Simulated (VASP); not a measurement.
AlH2: single point with PBE

The system is AlH2.

```xyz
3
Lattice="3.3262 0.0000 0.0000 -1.6631 2.8805 0.0000 0.0000 0.0000 2.7149" Properties=species:S:1:pos:R:3 pbc="T T T"
Al    0.0000    0.0000    0.0000
H     0.0000    1.9204    0.0000
H     1.6631    0.9602    0.0000
```

| Quantity | Value |
| --- | --- |
| Program | VASP 6.6.1 |
| Task | single point |
| Functional | PBE |
| Potentials or basis | VASP PAW PBE potentials, release 64 (Al, H) |
| Cutoff | 520 eV |
| k mesh | 18 × 18 × 16 |
| Occupations | gaussian, width 0.1 eV |
| Spin | no spin polarisation |
| Dipole correction | no |
| k mesh for the DOS | 27 × 27 × 24 |
| Occupations for the DOS | tetrahedron |
| Further INCAR settings | ALGO = Normal; EDIFF = 1e-06 |

```
Valence electrons inside the program's atomic spheres : Al 0.74; H 0.52
```

Levels at points of the mesh, in eV from the Fermi level:
```csv
k point,band 1,band 2,band 3,band 4,band 5,band 6
"(0.00, 0.00, 0.00)",-11.23,1.89,3.69,6.43,6.43,7.86
"(0.00, 0.00, 0.50)",-8.63,-3.17,2.98,9.64,9.64,10.42
```

Wall time 80 s on 1 thread of Intel(R) Xeon(R) Platinum 8488C (Sapphire Rapids), with other jobs on the host, peak memory 0.3 GiB.

Caveat: an odd number of electrons without spin polarisation forces a metal; a magnetic or distorted state may lie lower.
